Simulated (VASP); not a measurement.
Runs of VASP 6.6.1 on BAs. The structure is that of space group F-43m (No. 216), or close to it. The cells are those of the table. 

```tsv
spin	cell	k mesh	smearing	gap on the mesh (eV)	pressure (GPa)
off	a = 3.388 Å, angles 60.0°, 2 atoms	6 × 6 × 6	gaussian 0.05 eV	1.47	-2.1
off	a = 3.569 Å, angles 60.0°, 2 atoms	6 × 6 × 6	gaussian 0.05 eV	(b)	(a)
non-collinear, zero start, SOC	a = 3.312 Å, angles 60.0°, 2 atoms	10 × 10 × 10	gaussian 0.02 eV	-	8.6
off	a = 3.369 Å, angles 60.0°, 2 atoms	6 × 6 × 6	gaussian 0.05 eV	1.46	0.3
```

Alike in all rows: task single point; level r2SCAN+D3(BJ); potentials or basis VASP PAW PBE potentials, release 64 (B, As); cutoff (eV) 550.

**Question.** Fill in the values left out.

**Answer.** (a) -17.3; (b) 1.59.

Caveats: the PAW data sets were made with another functional, which shifts forces and pressure a little; the cell stands under tension (at least some runs); the cell stands under pressure (at least some runs).

A k mesh can miss the band edges, and rows without SOC leave out spin-orbit coupling on As.

Wall-clock times with 2 atoms in the input: r2SCAN+D3(BJ) single point (3 runs), 16 to 35 s each on one MPI rank of Intel Xeon 8481C; r2SCAN+D3(BJ) single point with spin-orbit coupling, 13 min on one MPI rank of AMD EPYC (Zen 3). Each time covers all that its run computed. The hosts were shared with other jobs, which can slow a run.
